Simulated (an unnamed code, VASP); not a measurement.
# One calculation of SnBiO2, two programs

INCAR

```
SYSTEM = SnBiO2
PREC = Accurate
ENCUT = 600
EDIFF = 1E-7
ISMEAR = 0
SIGMA = 0.1
LREAL = .FALSE.
LASPH = .TRUE.
NELM = 120
ALGO = Normal
ISIF = 3
LWAVE = .FALSE.
LCHARG = .FALSE.
GGA = PE
IBRION = 2
NSW = 90
EDIFFG = -0.04
GGA_COMPAT = .FALSE.
NELMIN = 4
```

File KPOINTS:

```
regular mesh
0
G
  6 4 4
  0 0 0
```

Contents of POSCAR:

```
SnBiO2
1.0
    3.5208707819      0.0000000000      0.0000000000
   -0.5544321367      5.9655175275      0.0000000000
   -1.1497347906     -0.8281671657      7.3842279528
Sn Bi O
2 2 4
Direct
    0.9751106848      0.8526415014      0.9648022886
    0.1688196784      0.8525206370      0.4912092680
    0.3339599594      0.3334092856      0.7081806203
    0.4932530841      0.4219597453      0.2246206080
    0.9505754541      0.5258935682      0.0519349483
    0.0819931016      0.4914679465      0.4496629663
    0.4084047571      0.7331305119      0.7912373996
    0.5878832805      0.7889768044      0.3183519010
```

Input for the unnamed code:

```yaml
crystal:
  lattice:
    - [3.5208707819, 0.0, 0.0]
    - [-0.5544321367, 5.9655175275, 0.0]
    - [-1.1497347906, -0.8281671657, 7.3842279528]
  atoms:
    - { symbol: Sn, position: [0.9751106848, 0.8526415014, 0.9648022886] }
    - { symbol: Sn, position: [0.1688196784, 0.852520637, 0.491209268] }
    - { symbol: Bi, position: [0.3339599594, 0.3334092856, 0.7081806203] }
    - { symbol: Bi, position: [0.4932530841, 0.4219597453, 0.224620608] }
    - { symbol: O, position: [0.9505754541, 0.5258935682, 0.0519349483] }
    - { symbol: O, position: [0.0819931016, 0.4914679465, 0.4496629663] }
    - { symbol: O, position: [0.4084047571, 0.7331305119, 0.7912373996] }
    - { symbol: O, position: [0.5878832805, 0.7889768044, 0.318351901] }
basis:
  ecutwfc: 420
kpoints:
  mp_grid: { grid: [6, 4, 4] }
hamiltonian:
  xc: pbe
scf:
  occupations: { method: gaussian, width: 0.1 }
  lower_state_search: "off"
output:
  forces: true
  stress: true
  eigenvalues: true
relax:
  adjacent_minimum: "off"
  f_tol: 0.04
  max_steps: 70
  cell: { stress_tol: 0.4 }
```

Change from the starting cell: the structure that the rattled cell fell into.

Alike in both runs: task relaxation of cell and atoms; functional PBE; k mesh 6 × 4 × 4; occupations gaussian, width 0.1 eV; no spin polarisation.

|  | VASP | unnamed code |
| --- | --- | --- |
| version | VASP 6.6.1 | unnamed code |
| potentials or method | VASP PAW PBE potentials, release 64 (Sn_d, Bi_d, O) | scalar-relativistic, plane waves, PAW |
| plane-wave cutoff (eV) | 600 | 420 |
| valence electrons in the cell | 82 | 82 |

```csv
,VASP,unnamed code,unnamed code less VASP
"gap on the k mesh at the Fermi level, each at its own relaxed structure (eV)",none,none,-
relaxed volume (Å³/atom),19.76,19.77,+0.013
relaxed length of the cell vector where the two differ most in proportion (Å),7.797,7.721,-0.0755
```

A gap of «none» marks a metal or a gap that the smearing closes.

Neither program's run includes spin-orbit coupling.

Cost of the runs:

|  | unnamed code | VASP |
| --- | --- | --- |
| wall time | 181 s | not given |
| run on | 1 thread | 1 core |
| processor | Intel Xeon 6975P-C (Granite Rapids) | Intel Xeon 8259CL |
| launch command | `dft run input.yaml --threads 1 --pin off --max-ram 2560MiB --backend cpu --events-out ev --progress --plain --runs-dir out` | `mpirun -np 1 vasp_std > vasp.out` |

Each time is that of a single run on a shared host, so it is rough. The unnamed code's time covers its whole relaxation, of 8 steps. The unnamed code was a development build.
